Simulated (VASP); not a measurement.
A run of VASP 6.6.1 is set up as follows.

File POSCAR:

```
InAs
1.0
    0.0000000000      2.8963595487      2.8963595487
    2.8963595487      0.0000000000      2.8963595487
    2.8963595487      2.8963595487      0.0000000000
In As
1 1
Direct
    0.5000000000      0.5000000000      0.5000000000
    0.0000000000      0.0000000000      0.0000000000
```

INCAR.step1

```
SYSTEM = InAs
PREC = Accurate
ENCUT = 550
ISMEAR = -1
SIGMA = 0.05
LREAL = .FALSE.
LASPH = .TRUE.
NELM = 120
NBANDS = 16
GGA = PE
ALGO = Normal
EDIFF = 1E-5
LWAVE = .TRUE.
LCHARG = .FALSE.
GGA_COMPAT = .FALSE.
```

The input INCAR.step2:

```
SYSTEM = InAs
PREC = Accurate
ENCUT = 550
EDIFF = 1E-6
ISMEAR = -1
SIGMA = 0.05
LREAL = .FALSE.
LASPH = .TRUE.
NELM = 120
ALGO = Normal
ISIF = 2
LWAVE = .FALSE.
LCHARG = .FALSE.
METAGGA = R2SCAN
LMIXTAU = .TRUE.
NBANDS = 16
ISTART = 1
GGA_COMPAT = .FALSE.
```

KPOINTS

```
regular mesh
0
G
  8 8 8
  0 0 0
```

Potentials or basis: VASP PAW PBE potentials, release 64 (In_d, As).

The run is started by

```bash
$ cat potpaw_PBE.64/In_d/POTCAR potpaw_PBE.64/As/POTCAR > POTCAR
$ cp INCAR.step1 INCAR
$ mpirun -np 1 vasp_std > vasp.out
$ cp INCAR.step2 INCAR
$ mpirun -np 1 vasp_std > vasp.out
```

Task: What does it give for the band gap on the k mesh?

Result: Zero (bands 9 and 10 overlap by 2.58 eV).

Task: Predict the pressure.

Result: -3.4 GPa.

Caveat: the cell stands under tension; the PAW data sets were made with another functional, which shifts forces and pressure a little; spin-orbit coupling is left out, which moves the levels of the heavy elements.

Timing: the r2SCAN single point behind this (2 atoms in its input) took 60 s on one MPI rank of Intel Xeon Platinum 8259CL (Skylake/Cascade Lake). The host was shared, so the time is rough.
